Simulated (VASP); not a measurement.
# ZrO2 (Fm-3m) in VASP: a series of runs, part 2 of 2

VASP 6.6.1.

## (3) Single point, PBE

File INCAR:

```
PREC     = Accurate       # precision mode
ENCUT    = 600            # plane-wave cutoff, eV
EDIFF    = 1E-6           # SCF threshold, eV
ISMEAR   = 0              # smearing method
SIGMA    = 0.02           # smearing width, eV
LREAL    = False          # projectors in reciprocal space
LASPH    = True           # aspherical terms in the spheres
NELM     = 120            # most SCF steps
ALGO     = Normal         # electronic algorithm
ISIF     = 2              # what is computed and relaxed
LWAVE    = False          # write WAVECAR
LCHARG   = False          # write CHGCAR
GGA      = PE             # functional
NBANDS   = 19             # bands
GGA_COMPAT= False
```

File KPOINTS:

```
regular mesh
0
Gamma
  8 8 8
```

File POSCAR:

```
ZrO2
1.0
    0.0000000000      2.5579375836      2.5579375836
    2.5579375836      0.0000000000      2.5579375836
    2.5579375836      2.5579375836      0.0000000000
Zr O
1 2
Direct
    0.0000000000      0.0000000000      0.0000000000
    0.2500000000      0.2500000000      0.2500000000
    0.7500000000      0.7500000000      0.7500000000
```

Potentials or basis: VASP PAW PBE potentials, release 64 (Zr_sv, O).

On the command line:

```sh
$ cat potpaw_PBE.64/Zr_sv/POTCAR potpaw_PBE.64/O/POTCAR > POTCAR
$ mpirun -np 1 vasp_std > vasp.out
```

OUTCAR:

```text
PREC = Accurate
   ENCUT = 600
   EDIFF = 1E-6
   ISMEAR = 0
   LREAL = False
   LASPH = True
   NELM = 120
   ISIF = 2
   GGA = PE

 ion  position               nearest neighbor table
   1  0.000  0.000  0.000-   2 2.22   3 2.22   3 2.22   3 2.22   3 2.22   2 2.22   2 2.22   2 2.22

   2  0.250  0.250  0.250-   1 2.22   1 2.22   1 2.22   1 2.22
   3  0.750  0.750  0.750-   1 2.22   1 2.22   1 2.22   1 2.22

  LATTYP: Found a face centered cubic cell.
 ALAT       =     5.1158751672

  Lattice vectors:

 A1 = (   0.0000000000,   2.5579375836,   2.5579375836)
 A2 = (   2.5579375836,   0.0000000000,   2.5579375836)
 A3 = (   2.5579375836,   2.5579375836,   0.0000000000)

Analysis of symmetry for initial positions (statically):
=====================================================================
 Subroutine PRICEL returns:
 Original cell was already a primitive cell.

 Routine SETGRP: Setting up the symmetry group for a
 face centered cubic supercell.

 Subroutine GETGRP returns: Found 48 space group operations
 (whereof 48 operations were pure point group operations)
 out of a pool of 48 trial point group operations.

The static configuration has the point symmetry O_h .

Analysis of symmetry for dynamics (positions and initial velocities):
=====================================================================
 Subroutine PRICEL returns:
 Original cell was already a primitive cell.

 Routine SETGRP: Setting up the symmetry group for a
 face centered cubic supercell.

 Subroutine GETGRP returns: Found 48 space group operations
 (whereof 48 operations were pure point group operations)
 out of a pool of 48 trial point group operations.

The dynamic configuration has the point symmetry O_h .

 Subroutine INISYM returns: Found 48 space group operations
 (whereof 48 operations are pure point group operations),
 and found     1 'primitive' translations

----------------------------------------------------------------------------------------

                                     Primitive cell

  volume of cell :      33.4734

  direct lattice vectors                    reciprocal lattice vectors
     0.000000000  2.557937584  2.557937584    -0.195469977  0.195469977  0.195469977
     2.557937584  0.000000000  2.557937584     0.195469977 -0.195469977  0.195469977
     2.557937584  2.557937584  0.000000000     0.195469977  0.195469977 -0.195469977

  length of vectors
     3.617470022  3.617470022  3.617470022     0.338563931  0.338563931  0.338563931

  position of ions in fractional coordinates (direct lattice)
     0.000000000  0.000000000  0.000000000
     0.250000000  0.250000000  0.250000000
     0.750000000  0.750000000  0.750000000

  ion indices of the primitive-cell ions
   primitive index   ion index
                 1           1
                 2           2
                 3           3

----------------------------------------------------------------------------------------

 KPOINTS: regular mesh

Automatic generation of k-mesh.
 Grid dimensions read from file:
 generate k-points for:    8    8    8

 Generating k-lattice:

  Cartesian coordinates                     Fractional coordinates (reciprocal lattice)
    -0.024433747  0.024433747  0.024433747     0.125000000  0.000000000  0.000000000
     0.024433747 -0.024433747  0.024433747     0.000000000  0.125000000  0.000000000
     0.024433747  0.024433747 -0.024433747     0.000000000  0.000000000  0.125000000

  Length of vectors
     0.042320491  0.042320491  0.042320491

  Shift w.r.t. Gamma in fractional coordinates (k-lattice)
     0.000000000  0.000000000  0.000000000

 Subroutine IBZKPT returns following result:
 ===========================================

 Found     29 irreducible k-points:

 Following reciprocal coordinates:
            Coordinates               Weight
  0.000000  0.000000  0.000000      1.000000
  0.125000  0.000000  0.000000      8.000000
  0.250000  0.000000  0.000000      8.000000
  0.375000  0.000000  0.000000      8.000000
  0.500000  0.000000  0.000000      4.000000
  0.125000  0.125000  0.000000      6.000000
[... 16 lines left out ...]
  0.500000  0.250000  0.125000     48.000000
 -0.375000  0.250000  0.125000     24.000000
 [... further k-points ...]
   k-points           NKPTS =     29   k-points in BZ     NKDIM =     29   number of bands    NBANDS=     19
   number of dos      NEDOS =    301   number of ions     NIONS =      3
   total plane-waves  NPLWV =  27000
   dimension x,y,z NGX =    30 NGY =   30 NGZ =   30
   dimension x,y,z NGXF=    60 NGYF=   60 NGZF=   60
   ions per type =               1   2
   NGX,Y,Z   is equivalent  to a cutoff of  13.79, 13.79, 13.79 a.u.
   NGXF,Y,Z  is equivalent  to a cutoff of  27.57, 27.57, 27.57 a.u.
 SYSTEM =  unknown system
   PREC   = accura    normal or accurate (medium, high low for compatibility)
   ISTART =      0    job   : 0-new  1-cont  2-samecut
   ICHARG =      2    charge: 1-file 2-atom 10-const
   ISPIN  =      1    spin polarized calculation?
   LNONCOLLINEAR =      F non collinear calculations
   LSORBIT =      F    spin-orbit coupling
   LASPH  =      T    aspherical Exc in radial PAW
   ENCUT  =  600.0 eV  44.10 Ry    6.64 a.u.   7.22  7.22  7.22*2*pi/ulx,y,z
   NELM   =    120;   NELMIN=  2; NELMDL= -5     # of ELM steps
   EDIFF  = 0.1E-05   stopping-criterion for ELM
   LREAL  =      F    real-space projection
   EDIFFG = 0.1E-04   stopping-criterion for IOM
   NSW    =      0    number of steps for IOM
   IBRION =     -1    ionic relax: 0-MD 1-quasi-New 2-CG
   NFREE  =      0    steps in history (QN), initial steepest desc. (CG)
   ISIF   =      2    stress and relaxation
   ISYM   =      2    0-nonsym 1-usesym 2-fastsym
   POTIM  = 0.5000    time-step for ionic-motion
   TEBEG  =    0.0;   TEEND  =   0.0 temperature during run
   PSTRESS=    0.0 pullay stress
   NELECT =      24.0000    total number of electrons
   NUPDOWN=      -1.0000    fix difference up-down
   EMIN   =  10.00;   EMAX   =-10.00  energy-range for DOS
   EFERMI =   0.00;   METHOD = LEGACY
   ISMEAR =     0;   SIGMA  =   0.02  broadening in eV -4-tet -1-fermi 0-gaus
   EFERMI_NEDOS =   21; number of points for ismear=-14 and -15
   IALGO  =     38    algorithm
   IMIX   =      4    mixing-type and parameters
     AMIX     =   0.40;   BMIX     =  1.00
     AMIX_MAG =   1.60;   BMIX_MAG =  1.00
  volume/ion in A,a.u.               =      11.16        75.30
  Fermi-wavevector in a.u.,A,eV,Ry     =   1.465251  2.768923 29.211163  2.146960
  Thomas-Fermi vector in A             =   2.581130
   LORBIT       =      0    0 simple, 1 ext, 2 COOP (PROOUT), +10 PAW based schemes
   GGA     = PE    functional components
   LHFCALC =     F    Hartree Fock is set to
   AEXX    =    0.0000 exact exchange contribution
   IVDW    =     0    specifies the selected vdW correction
   LEPSILON=     F    determine dielectric tensor
   LRPA    =     F    only Hartree local field effects (RPA)
 non-spin polarized calculation
 Gauss-broadening in eV      SIGMA  =   0.02
  energy-cutoff  :      600.00
  volume of cell :       33.47
 maximum number of plane-waves:      1139
 NGX is ok and might be reduce to    30
   NGX = 15   NGY = 15   NGZ = 15

 number of electron      23.9999994 magnetization

 Free energy of the ion-electron system (eV)
  ---------------------------------------------------
  ext. energy  EPLUGINS =         0.00000000
  ---------------------------------------------------
  free energy    TOTEN  =       -28.57332249 eV

  energy without entropy =      -28.57332249  energy(sigma->0) =      -28.57332249

 E-fermi :   7.1432     XC(G=0): -11.7009

 val. band max:        7.0504800691   @ k =   0.5000   0.5000   0.0000
 cond. band min:      10.3623171470   @ k =   0.0000   0.0000   0.0000
 fundamental gap:      3.3118370779
 Fermi energy:         7.1432077780

 k-point     1 :       0.0000    0.0000    0.0000
  band No.  band energies     occupation
      1     -41.1094      2.00000
      2     -18.9277      2.00000
      3     -18.9277      2.00000
      4     -18.9277      2.00000
      5     -11.0726      2.00000
      6      -8.5716      2.00000
[... 11 lines left out ...]
     18      16.2344      0.00000
     19      21.3137      0.00000
[... 489 lines left out ...]
      3     -19.1838      2.00000
      4     -19.0302      2.00000
      5      -9.7518      2.00000
      6      -9.1686      2.00000
[... 11 lines left out ...]
     18      17.6358      0.00000
     19      21.3972      0.00000

 [... further k-points ...]

------------------------ aborting loop because EDIFF is reached ----------------------------------------

  FORCE on cell =-STRESS in cart. coord.  units (eV):
  Direction    XX          YY          ZZ          XY          YZ          ZX
  --------------------------------------------------------------------------------------
  -------------------------------------------------------------------------------------
  Total        0.0143592      0.0143592      0.0143592      0.0000000      0.0000000      0.0000000
  in kB        0.6872931      0.6872931      0.6872931      0.0000000      0.0000000      0.0000000
  external PRESSURE =       0.6872931 kB  Pullay stress =       0.0000000 kB

 VOLUME and BASIS-vectors are now :
 -----------------------------------------------------------------------------
  energy-cutoff  :      600.00
  volume of cell :       33.47
      direct lattice vectors                 reciprocal lattice vectors
     0.000000000  2.557937584  2.557937584    -0.195469977  0.195469977  0.195469977
     2.557937584  0.000000000  2.557937584     0.195469977 -0.195469977  0.195469977
     2.557937584  2.557937584  0.000000000     0.195469977  0.195469977 -0.195469977

 POSITION                                       TOTAL-FORCE (eV/Angst)
 -----------------------------------------------------------------------------------
      0.00000      0.00000      0.00000         0.000000      0.000000     -0.000000
      1.27897      1.27897      1.27897        -0.000000     -0.000000     -0.000000
      3.83691      3.83691      3.83691         0.000000      0.000000      0.000000
 -----------------------------------------------------------------------------------
    total drift:                                0.000000     -0.000000      0.000000

  FREE ENERGIE OF THE ION-ELECTRON SYSTEM (eV)
  ---------------------------------------------------
  free  energy   TOTEN  =       -28.5733224899 eV

  energy  without entropy=      -28.5733224899  energy(sigma->0) =      -28.57332249
```

It took 25 s on 1 thread of Intel Xeon Platinum 8259CL at 2.50GHz (Skylake/Cascade Lake), shared host; peak memory 0.18 GiB.

What came out:

| Item | Value |
| --- | --- |
| Free energy | -28.5733 eV |
| Pressure | 0.1 GPa |
| Band gap on the k mesh | 3.31 eV (least direct gap 3.74 eV) |

Levels at points of the mesh, in eV from the valence-band top:
```csv
k point,band 8,band 9,band 10,band 11,band 12,band 13,band 14,band 15,band 16,band 17
"(0.00, 0.00, 0.00)",-5.14,-5.14,-0.53,-0.53,-0.53,3.31,3.31,6.47,9.18,9.18
"(0.50, 0.00, 0.00)",-4.14,-2.50,-2.46,-1.63,-1.63,3.93,3.93,5.95,8.30,8.30
"(0.50, 0.50, 0.00)",-3.12,-3.12,-1.49,-1.49,0.00,3.74,4.66,5.69,7.15,7.15
```

A k mesh can miss the band edges.
